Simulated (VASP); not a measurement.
# CoSi2 (I4/mmm) in VASP: further runs, part 2 of 2

VASP 6.6.1. The steps go on from the part before.

## (4) Single point, PBEsol (strain +0.050 along x and y, +0.025 along z)

Input file INCAR:

```
SYSTEM = CoSi2
ALGO     = Normal         ! electronic algorithm
EDIFF    = 1E-6           ! SCF threshold, eV
ENCUT    = 520            ! plane-wave cutoff, eV
GGA      = PS             ! functional
ISIF     = 2              ! what is computed and relaxed
ISMEAR   = 0              ! smearing method
LASPH    = .TRUE.         ! aspherical terms in the spheres
LCHARG   = .FALSE.        ! write CHGCAR
LREAL    = .FALSE.        ! projectors in reciprocal space
LWAVE    = .FALSE.        ! write WAVECAR
NBANDS   = 16             ! bands
NELM     = 100            ! most SCF steps
PREC     = Accurate       ! precision mode
SIGMA    = 0.15           ! smearing width, eV
```

Input file KPOINTS:

```
k-points
0
G
  16 16 16
  0 0 0
```

Input file POSCAR:

```
CoSi2
1.0
    0.0000000000      2.7890666584      2.7226603094
    2.7890666584      0.0000000000      2.7226603094
    2.7890666584      2.7890666584      0.0000000000
Co Si
1 2
Direct
    0.0000000000      0.0000000000      0.0000000000
    0.2500000000      0.2500000000      0.2500000000
    0.7500000000      0.7500000000      0.7500000000
```

Potentials or basis: VASP PAW PBE potentials, release 64 (Co, Si).

Run with:

```bash
cat potpaw_PBE.64/Co/POTCAR potpaw_PBE.64/Si/POTCAR > POTCAR
mpirun -np 1 vasp_std > vasp.out
```

OUTCAR:

```text
SYSTEM = CoSi2
   EDIFF = 1E-6
   ENCUT = 520
   GGA = PS
   ISIF = 2
   ISMEAR = 0
   LASPH = .TRUE.
   LREAL = .FALSE.
   NELM = 100
   PREC = Accurate

 ion  position               nearest neighbor table
   1  0.000  0.000  0.000-   2 2.40   3 2.40   3 2.40   3 2.40   3 2.40   2 2.40   2 2.40   2 2.40

   2  0.250  0.250  0.250-   1 2.40   1 2.40   1 2.40   1 2.40   3 2.72   3 2.72   3 2.79   3 2.79
                             3 2.79   3 2.79
   3  0.750  0.750  0.750-   1 2.40   1 2.40   1 2.40   1 2.40   2 2.72   2 2.72   2 2.79   2 2.79
                             2 2.79   2 2.79

  LATTYP: Found a body centered tetragonal cell.
 ALAT       =     3.9443358947
 C/A-ratio  =     1.3805418109

  Lattice vectors:

 A1 = (   0.0000000000,  -2.7890666584,  -2.7226603094)
 A2 = (   0.0000000000,   2.7890666584,  -2.7226603094)
 A3 = (   2.7890666584,   0.0000000000,   2.7226603094)

Analysis of symmetry for initial positions (statically):
=====================================================================
 Subroutine PRICEL returns:
 Original cell was already a primitive cell.

 Routine SETGRP: Setting up the symmetry group for a
[... 173 lines left out ...]
 val. band max:        8.7184218128   @ k =   0.3750   0.0625   0.2500
 cond. band min:       8.7234283659   @ k =   0.3750  -0.0000   0.0625
 fundamental gap:      0.0050065531
 Fermi energy:         8.7197734530

 k-point     1 :       0.0000    0.0000    0.0000
  band No.  band energies     occupation
      1      -3.6532      2.00000
      2       4.9934      2.00000
      3       5.1104      2.00000
      4       5.1104      2.00000
      5       7.0790      2.00000
      6       7.1737      2.00000
[... 433 lines left out ...]
      3       4.9894      2.00000
      4       5.1860      2.00000
      5       6.9953      2.00000
      6       7.1651      2.00000
[... 8 lines left out ...]
     15      13.8113      0.00000
     16      14.6875      0.00000

 [... further k-points ...]

------------------------ aborting loop because EDIFF is reached ----------------------------------------

  FORCE on cell =-STRESS in cart. coord.  units (eV):
  Direction    XX          YY          ZZ          XY          YZ          ZX
  --------------------------------------------------------------------------------------
  -------------------------------------------------------------------------------------
  Total       -4.8626749     -4.8626749     -4.3885275      0.0000000      0.0000000      0.0000000
  in kB     -183.9266141   -183.9266141   -165.9923829      0.0000000      0.0000000      0.0000000
  external PRESSURE =    -177.9485370 kB  Pullay stress =       0.0000000 kB

 VOLUME and BASIS-vectors are now :
 -----------------------------------------------------------------------------
  energy-cutoff  :      520.00
  volume of cell :       42.36
      direct lattice vectors                 reciprocal lattice vectors
     0.000000000  2.789066658  2.722660309    -0.179271441  0.179271441  0.183643916
     2.789066658  0.000000000  2.722660309     0.179271441 -0.179271441  0.183643916
     2.789066658  2.789066658  0.000000000     0.179271441  0.179271441 -0.183643916

 POSITION                                       TOTAL-FORCE (eV/Angst)
 -----------------------------------------------------------------------------------
      0.00000      0.00000      0.00000        -0.000000     -0.000000     -0.000000
      1.39453      1.39453      1.36133         0.000000      0.000000     -0.000000
      4.18360      4.18360      4.08399        -0.000000     -0.000000      0.000000
 -----------------------------------------------------------------------------------
    total drift:                                0.000000     -0.000000     -0.000000

  FREE ENERGIE OF THE ION-ELECTRON SYSTEM (eV)
  ---------------------------------------------------
  free  energy   TOTEN  =       -20.6800526838 eV

  energy  without entropy=      -20.6661171747  energy(sigma->0) =      -20.67308493
```

OSZICAR:

```text
N       E                     dE             d eps       ncg     rms          rms(c)
DAV:   1     0.567652990924E+02    0.56765E+02   -0.66597E+03 11176   0.988E+02
DAV:   2    -0.192754698235E+02   -0.76041E+02   -0.67725E+02 12520   0.195E+02
DAV:   3    -0.222911211552E+02   -0.30157E+01   -0.29524E+01 14608   0.433E+01
DAV:   4    -0.223452847076E+02   -0.54164E-01   -0.54133E-01 13392   0.558E+00
DAV:   5    -0.223470196706E+02   -0.17350E-02   -0.17349E-02 14992   0.103E+00    0.142E+01
DAV:   6    -0.279386097128E+02   -0.55916E+01   -0.31833E+01 11632   0.114E+02    0.222E+01
DAV:   7    -0.207219965539E+02    0.72166E+01   -0.13930E+01 14016   0.877E+01    0.299E+00
DAV:   8    -0.207245348252E+02   -0.25383E-02   -0.11633E+00 14504   0.880E+00    0.210E+00
DAV:   9    -0.206819869585E+02    0.42548E-01   -0.14838E-01 12840   0.632E+00    0.611E-01
DAV:  10    -0.206805469742E+02    0.14400E-02   -0.12172E-02 15408   0.206E+00    0.242E-01
DAV:  11    -0.206800276600E+02    0.51931E-03   -0.17889E-03 15184   0.748E-01    0.620E-02
DAV:  12    -0.206800710543E+02   -0.43394E-04   -0.16590E-04 16720   0.110E-01    0.364E-02
DAV:  13    -0.206800527994E+02    0.18255E-04   -0.28485E-05 15576   0.976E-02    0.906E-03
DAV:  14    -0.206800526838E+02    0.11561E-06   -0.34884E-06 12176   0.134E-02
   1 F= -.20680053E+02 E0= -.20673085E+02  d E =-.139355E-01
```

Run time: 8.5 min. Hardware: 1 thread of Intel Xeon 8259CL, shared host; peak memory 0.35 GiB.

What came out:

```
Free energy            : -20.6801 eV
Pressure               : -17.8 GPa
Band gap on the k mesh : zero (an odd number of electrons rules out a gap without spin polarisation)
```

Levels at points of the mesh, in eV from the Fermi level:
| k point | band 7 | band 8 | band 9 | band 10 | band 11 | band 12 |
| --- | --- | --- | --- | --- | --- | --- |
| (0.00, 0.00, 0.00) | -0.10 | 2.87 | 3.17 | 3.17 | 3.30 | 3.30 |
| (0.50, 0.00, 0.00) | -1.37 | -0.48 | -0.33 | 2.36 | 3.12 | 3.12 |
| (0.50, 0.50, 0.00) | -1.69 | -1.59 | -1.13 | 1.13 | 2.76 | 8.53 |
| (0.50, 0.00, 0.50) | -1.67 | -1.66 | -1.10 | 1.26 | 2.88 | 8.35 |

Caveat: the cell differs from its parent crystal (strain +0.050 along x and y, +0.025 along z); the cell stands under tension; the PAW data sets were made with another functional, which shifts forces and pressure a little; the run has no spin polarisation. Spin polarisation is off, so any magnetic state and its effect on volume and gap are missing.

## (5) The runs side by side

| cell | gap on the mesh (eV) | pressure (GPa) |
| --- | --- | --- |
| a = 3.804, b = 3.804, c = 3.850 Å, angles 59.6, 59.6, 60.8°, 3 atoms | none | -8.5 |
| a = 3.898, b = 3.898, c = 3.850 Å, angles 60.4, 60.4, 59.2°, 3 atoms | none | -15.2 |
| a = 3.898, b = 3.898, c = 3.944 Å, angles 59.6, 59.6, 60.8°, 3 atoms | none | -17.8 |

Alike in all rows: task single point; level PBEsol; potentials or basis VASP PAW PBE potentials, release 64 (Co, Si); no spin polarisation; k mesh 16 × 16 × 16; cutoff (eV) 520; smearing gaussian 0.15 eV.

Caveats: the cell stands under tension; the PAW data sets were made with another functional, which shifts forces and pressure a little; the run has no spin polarisation.

Absolute energies hang on the potentials; compare differences alone.
